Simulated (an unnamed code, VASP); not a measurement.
# One calculation of Mg3ZnS4, two programs

```
Mg Zn S
1.0
     0.03780   -0.01470    3.62409
     3.67029   -5.17255    0.05862
     3.70597    5.19768    0.01691
Mg Zn S
3 1 4
Direct
  0.50270 0.04204 0.50320
  0.48553 0.46468 0.03055
  0.95124 0.51849 0.48887
  0.06007 0.94892 0.00403
  0.00117 0.76056 0.25297
  0.48377 0.76870 0.72304
  0.52119 0.25174 0.23518
  0.99433 0.24486 0.76217
```

Change from the starting cell: cell x1, atoms moved at random (sigma 0.15 Å) and cell strained at random (1.5 %), then relaxed without symmetry.

Alike in both runs: task relaxation of cell and atoms; functional PBE; k mesh 4 × 2 × 2; occupations gaussian, width 0.1 eV; no spin polarisation.

```csv
,VASP,unnamed code
version,VASP 6.6.1,unnamed code
potentials or method,"VASP PAW PBE potentials, release 64 (Mg_sv, Zn, S)","scalar-relativistic, plane waves, PAW"
plane-wave cutoff (eV),840,420
valence electrons in the cell,66,66
```

|  | VASP | unnamed code | unnamed code less VASP |
| --- | --- | --- | --- |
| gap on the k mesh at the Fermi level, each at its own relaxed structure (eV) | 1.29 | 1.27 | -0.020 |
| relaxed volume (Å³/atom) | 17.61 | 17.61 | +0.001 |
| relaxed length of the cell vector where the two differ most in proportion (Å) | 6.372 | 6.358 | -0.0140 |

The k mesh is coarse, so the values compare programs but aren't converged.

Time and hardware:

- unnamed code: 15 s of wall time on 4 threads of an Intel Xeon Platinum 8259CL (Skylake/Cascade Lake), started by `dft run input.yaml --threads 4 --pin off --max-ram 8192MiB --backend cpu --events-out ev --progress --plain --runs-dir out`.

Each time is that of a single run on a host shared with other jobs, which can slow it. The unnamed code's time covers its whole relaxation, of 5 steps. The unnamed code was a development build. These times show the scale of the cost.
